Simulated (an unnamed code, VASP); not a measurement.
**Na2N in VASP and in the unnamed code**

```
CELL_PARAMETERS angstrom
4.25181 0.00000 0.00000
-2.12591 3.68218 0.00000
0.00000 0.00000 3.97935
ATOMIC_POSITIONS crystal
Na 0.33333 0.66667 0.00000
Na 0.66667 0.33333 0.00000
N 0.00000 0.00000 0.00000
```

Alike in both runs: task relaxation of cell and atoms; functional PBE; k mesh 6 × 6 × 4; occupations gaussian, width 0.1 eV; no spin polarisation.

```csv
,VASP,unnamed code
version,VASP 6.6.1,unnamed code
potentials or method,"VASP PAW PBE potentials, release 64 (Na_sv, N), cutoff 970 eV","scalar-relativistic, plane waves, PAW"
valence electrons in the cell,23,23
```

```tsv
	VASP	unnamed code	unnamed code less VASP
gap on the k mesh at the Fermi level, each at its own relaxed structure (eV)	none	none	-
relaxed volume (Å³/atom)	17.56	18.14	+0.579
relaxed length of the cell vector where the two differ most in proportion (Å)	3.262	3.341	+0.0793
```

A gap of «none» marks a metal or a gap that the smearing closes.

The k mesh is coarse, so the values compare programs but aren't converged. Noted on VASP's run: the volume moved by over 15 %.

Cost of the runs:

|  | VASP | unnamed code |
| --- | --- | --- |
| wall time | not given | 14 s |
| run on | 1 core | 1 thread |
| processor | AMD EPYC 7R43 (Zen 3) | Arm Neoverse N1 |
| launch command | `mpirun -np 1 vasp_std > vasp.out` | `dft run input.yaml --threads 1 --pin off --max-ram 2048MiB --backend cpu --events-out ev --progress --plain --runs-dir out` |

Each run was timed once on a shared host, so it is rough. The unnamed code's time covers its whole relaxation, of 6 steps. The unnamed code was a development build. These times show the scale of the cost.
